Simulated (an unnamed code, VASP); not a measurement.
# Two plane-wave programs on Yb

```
Yb
1.0
     5.79816    0.00000    0.00000
    -2.89908    5.02136    0.00000
     0.00000    0.00000    3.44208
Yb
3
Cartesian
  2.8991 5.0214 0.0000
  0.0000 3.3476 1.7210
  2.8991 1.6738 1.7210
```

Alike in both runs: task single point; functional PBEsol; k mesh 7 × 7 × 11; occupations fermi-dirac, width 0.1 eV; no spin polarisation.

|  | VASP | unnamed code |
| --- | --- | --- |
| version | VASP 6.6.1 | unnamed code |
| potentials or method | VASP PAW PBE potentials, release 64 (Yb) | plane waves (420 eV) with PAW, scalar-relativistic |
| plane-wave cutoff (eV) | 690 | 420 |
| valence electrons in the cell | 72 | 72 |

```csv
,VASP,unnamed code,unnamed code less VASP
pressure (GPa),-1.0,-0.8,+0.25
```

VASP's potentials were made for PBE, not for PBEsol, and the unnamed code warns of the same on its side.

Neither program's run includes spin-orbit coupling.
